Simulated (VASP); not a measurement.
Set up this calculation in VASP 6.6.1, as the native input.

* Task: single point
* Functional: PBE
* Potentials or basis: VASP PAW PBE potentials, release 64 (Ru_pv, Se)
* Cutoff: 500 eV
* k mesh: 6 × 6 × 6
* Occupations: gaussian, width 0.1 eV
* Spin: collinear spin, ferromagnetic start
* Starting moments: [1.0, 0.0] μB
* Dipole correction: no
* Further INCAR settings: ALGO = Normal; EDIFF = 1e-06; NBANDS = 21

The structure of RuSe lies in POSCAR:

```
RuSe
1.0
    3.4705751742      0.0000000000      0.0000000000
   -1.7352875871      3.0056062666      0.0000000000
    0.0000000000      0.0000000000      3.3850206196
Ru Se
1 1
Direct
    0.0000000000      0.0000000000      0.0000000000
    0.6666666667      0.3333333333      0.5000000000
```

One way to write it, as run:

INCAR

```
ALGO     = Normal         # electronic algorithm
EDIFF    = 1E-6           # SCF threshold, eV
ENCUT    = 500            # plane-wave cutoff, eV
GGA      = PE             # functional
GGA_COMPAT= F            
ISIF     = 2              # what is computed and relaxed
ISMEAR   = 0              # smearing method
ISPIN    = 2              # spin polarisation
LASPH    = T              # aspherical terms in the spheres
LCHARG   = F              # write CHGCAR
LMAXMIX  = 4              # l up to which the mixer works
LORBIT   = 11             # projections on sites
LREAL    = F              # projectors in reciprocal space
LWAVE    = F              # write WAVECAR
MAGMOM   = 1 0            # initial moments
NBANDS   = 21             # bands
NELM     = 200            # most SCF steps
PREC     = Accurate       # precision mode
SIGMA    = 0.1            # smearing width, eV
```

KPOINTS

```
k-points
0
Gamma
  6 6 6
```

Potentials or basis: VASP PAW PBE potentials, release 64 (Ru_pv, Se).

Launch:

```bash
$ cat potpaw_PBE.64/Ru_pv/POTCAR potpaw_PBE.64/Se/POTCAR > POTCAR
$ mpirun -np 1 vasp_std > vasp.out
```

It gave:

```json
{
  "Pressure": "-6.6 GPa",
  "Band gap on the k mesh": "zero (filled and empty bands overlap)",
  "Net moment": "-0.01 μB per cell",
  "Valence electrons inside the program's atomic spheres": "Ru 12.51; Se 3.79"
}
```

Caveat: the cell stands under tension; an empty level that is flat over the whole mesh can mark a ghost state of the potentials, or a narrow d or f band.

Wall time 92 s on 1 thread of Intel Xeon 8481C, on a shared host, peak memory 0.19 GiB.
